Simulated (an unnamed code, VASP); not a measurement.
**One calculation of Al7InN8, two programs**

File INCAR:

```
PREC = Accurate
ENCUT = 600
EDIFF = 1E-7
ISMEAR = 0
SIGMA = 0.1
LREAL = False
LASPH = True
NELM = 120
ALGO = Normal
ISIF = 3
LWAVE = False
LCHARG = False
GGA = PS
IBRION = 2
NSW = 100
EDIFFG = -0.05
GGA_COMPAT = False
NELMIN = 4
```

Contents of KPOINTS:

```
Automatic mesh
0
Gamma
  4 4 4
```

File POSCAR:

```
Al7InN8
1.0
    3.1661250000      0.0000000000      5.0721250000
    3.1661250000      0.0000000000     -5.0721250000
   -3.1661250000      5.4838893631      0.0000000000
In Al N
1 7 8
Direct
    0.1666666700      0.1666666700      0.3333333300
    0.1666666700      0.1666666700      0.8333333300
    0.6666666700      0.6666666700      0.3333333300
    0.6666666700      0.6666666700      0.8333333300
    0.0833333300      0.5833333300      0.1666666700
    0.5833333300      0.0833333300      0.1666666700
    0.0833333300      0.5833333300      0.6666666700
    0.5833333300      0.0833333300      0.6666666700
    0.3576666700      0.9756666700      0.3333333300
    0.8576666700      0.4756666700      0.3333333300
    0.3576666700      0.9756666700      0.8333333300
    0.8576666700      0.4756666700      0.8333333300
    0.2743333300      0.3923333300      0.1666666700
    0.2743333300      0.3923333300      0.6666666700
    0.7743333300      0.8923333300      0.1666666700
    0.7743333300      0.8923333300      0.6666666700
```

Input for the unnamed code:

```yaml
crystal:
  lattice:
    - [3.166125, 0.0, 5.072125]
    - [3.166125, 0.0, -5.072125]
    - [-3.166125, 5.4838893631, 0.0]
  atoms:
    - { symbol: In, position: [0.16666667, 0.16666667, 0.33333333] }
    - { symbol: Al, position: [0.16666667, 0.16666667, 0.83333333] }
    - { symbol: Al, position: [0.66666667, 0.66666667, 0.33333333] }
    - { symbol: Al, position: [0.66666667, 0.66666667, 0.83333333] }
    - { symbol: Al, position: [0.08333333, 0.58333333, 0.16666667] }
    - { symbol: Al, position: [0.58333333, 0.08333333, 0.16666667] }
    - { symbol: Al, position: [0.08333333, 0.58333333, 0.66666667] }
    - { symbol: Al, position: [0.58333333, 0.08333333, 0.66666667] }
    - { symbol: "N", position: [0.35766667, 0.97566667, 0.33333333] }
    - { symbol: "N", position: [0.85766667, 0.47566667, 0.33333333] }
    - { symbol: "N", position: [0.35766667, 0.97566667, 0.83333333] }
    - { symbol: "N", position: [0.85766667, 0.47566667, 0.83333333] }
    - { symbol: "N", position: [0.27433333, 0.39233333, 0.16666667] }
    - { symbol: "N", position: [0.27433333, 0.39233333, 0.66666667] }
    - { symbol: "N", position: [0.77433333, 0.89233333, 0.16666667] }
    - { symbol: "N", position: [0.77433333, 0.89233333, 0.66666667] }
basis:
  ecutwfc: 420
kpoints:
  mp_grid: { grid: [4, 4, 4] }
hamiltonian:
  xc: pbesol
  pseudopotentials: { kind: paw, paw: { folder: soft_1 } }
scf:
  occupations: { method: gaussian, width: 0.1 }
output:
  forces: true
  stress: true
  eigenvalues: true
relax:
  adjacent_minimum: "off"
  f_tol: 0.05
  max_steps: 80
  cell: { stress_tol: 0.5 }
```

Alike in both runs: task relaxation of cell and atoms; functional PBEsol; k mesh 4 × 4 × 4; occupations gaussian, width 0.1 eV; no spin polarisation.

|  | VASP | unnamed code |
| --- | --- | --- |
| version | VASP 6.6.1 | unnamed code |
| potentials or method | VASP PAW PBE potentials, release 64 (In_d, Al, N) | scalar-relativistic, plane waves, PAW |
| plane-wave cutoff (eV) | 600 | 420 |
| valence electrons in the cell | 74 | 74 |

The unnamed code gave:

* gap on the k mesh at the Fermi level, each at its own relaxed structure (eV): 3.14
* relaxed volume (Å³/atom): 11.03
* relaxed length of the cell vector where the two differ most in proportion (Å): 5.991

Q: Estimate VASP's values.

A: gap on the k mesh at the Fermi level, each at its own relaxed structure (eV): 3.16; relaxed volume (Å³/atom): 11.02; relaxed length of the cell vector where the two differ most in proportion (Å): 5.988.

VASP's potentials were made for PBE, not for PBEsol, and the unnamed code warns of the same on its side.

Cost of the runs:

|  | unnamed code | VASP |
| --- | --- | --- |
| wall time | 7 s | not given |
| run on | 8 threads | 1 core |
| processor | Intel Xeon 6975P-C (Granite Rapids) | virtual AMD Turin |
| launch command | `dft run input.yaml --threads 8 --pin off --max-ram 24576MiB --backend cpu --events-out ev --progress --plain --runs-dir out` | `mpirun -np 1 vasp_std > vasp.out` |

Each time is that of a single run on a host shared with other jobs, which can slow it. The unnamed code's time covers its whole relaxation, of 5 steps. The unnamed code was a development build. These times show the scale of the cost.
